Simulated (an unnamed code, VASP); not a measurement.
# One calculation of B, two programs

File INCAR:

```
SYSTEM = B
  PREC = Accurate
  ENCUT = 600
  EDIFF = 1E-7
  ISMEAR = 0
  SIGMA = 0.1
  LREAL = .False.
  LASPH = .True.
  NELM = 100
  ALGO = Normal
  ISIF = 3
  LWAVE = .False.
  LCHARG = .False.
  GGA = PE
  IBRION = 2
  NSW = 90
  EDIFFG = -0.04
```

KPOINTS

```
regular mesh
0
Gamma
  6 6 4
  0 0 0
```

POSCAR

```
B
1.0
    4.6326136200      0.0000000000      0.0000000000
   -2.3163068100      4.0119610800      0.0000000000
    0.0000000000      0.0000000000      4.1963663300
B
12
Direct
    0.3667297700      0.2968874200      0.6494079900
    0.7031125800      0.0698423500      0.3160746600
    0.9301576500      0.6332702300      0.9827413300
    0.6332702300      0.7031125800      0.1494079900
    0.2968874200      0.9301576500      0.8160746600
    0.0698423500      0.3667297700      0.4827413300
    0.0698423500      0.7031125800      0.3505920100
    0.2968874200      0.3667297700      0.0172586700
    0.6332702300      0.9301576500      0.6839253400
    0.9301576500      0.2968874200      0.8505920100
    0.7031125800      0.6332702300      0.5172586700
    0.3667297700      0.0698423500      0.1839253400
```

Input for the unnamed code:

```yaml
crystal:
  lattice:
    - [4.63261362, 0.0, 0.0]
    - [-2.31630681, 4.01196108, 0.0]
    - [0.0, 0.0, 4.19636633]
  atoms:
    - { symbol: B, position: [0.36672977, 0.29688742, 0.64940799] }
    - { symbol: B, position: [0.70311258, 0.06984235, 0.31607466] }
    - { symbol: B, position: [0.93015765, 0.63327023, 0.98274133] }
    - { symbol: B, position: [0.63327023, 0.70311258, 0.14940799] }
    - { symbol: B, position: [0.29688742, 0.93015765, 0.81607466] }
    - { symbol: B, position: [0.06984235, 0.36672977, 0.48274133] }
    - { symbol: B, position: [0.06984235, 0.70311258, 0.35059201] }
    - { symbol: B, position: [0.29688742, 0.36672977, 0.01725867] }
    - { symbol: B, position: [0.63327023, 0.93015765, 0.68392534] }
    - { symbol: B, position: [0.93015765, 0.29688742, 0.85059201] }
    - { symbol: B, position: [0.70311258, 0.63327023, 0.51725867] }
    - { symbol: B, position: [0.36672977, 0.06984235, 0.18392534] }
basis:
  ecutwfc: 420
kpoints:
  mp_grid: { grid: [6, 6, 4] }
hamiltonian:
  xc: pbe
scf:
  occupations: { method: gaussian, width: 0.1 }
  lower_state_search: "off"
output:
  forces: true
  stress: true
  eigenvalues: true
relax:
  adjacent_minimum: "off"
  f_tol: 0.04
  max_steps: 70
  cell: { stress_tol: 0.4 }
```

Alike in both runs: task relaxation of cell and atoms; functional PBE; k mesh 6 × 6 × 4; occupations gaussian, width 0.1 eV; no spin polarisation.

```csv
,VASP,unnamed code
version,VASP 6.6.1,unnamed code
potentials or method,"VASP PAW PBE potentials, release 64 (B), cutoff 600 eV","scalar-relativistic, plane waves, PAW"
valence electrons in the cell,36,36
```

The unnamed code gave:

```
gap on the k mesh at the Fermi level, each at its own relaxed structure (eV) : none
relaxed volume (Å³/atom)                                                     : 7.96
relaxed cell length with the largest relative difference (Å)                 : 4.485
```

Task: What did VASP give for the same quantities?

Result: gap on the k mesh at the Fermi level, each at its own relaxed structure (eV): none; relaxed volume (Å³/atom): 7.97; relaxed cell length with the largest relative difference (Å): 4.488.

A gap of «none» marks a metal or a gap that the smearing closes.

The k mesh is coarse, so the values compare programs but aren't converged. Noted on VASP's run: the volume moved by over 15 %.

Run times:

|  | unnamed code | VASP |
| --- | --- | --- |
| wall time | 78 s | not given |
| run on | 1 thread | 1 core |
| processor | Arm Neoverse V1 | Intel Xeon Platinum 8259CL (Skylake/Cascade Lake) |
| launch command | `dft run input.yaml --threads 1 --pin off --max-ram 2560MiB --backend cpu --events-out ev --progress --plain --runs-dir out` | `mpirun -np 1 vasp_std > vasp.out` |

Each time is that of a single run on a shared host, so it is rough. The unnamed code's time covers its whole relaxation, of 13 steps. The unnamed code was a development build. These times show the scale of the cost.
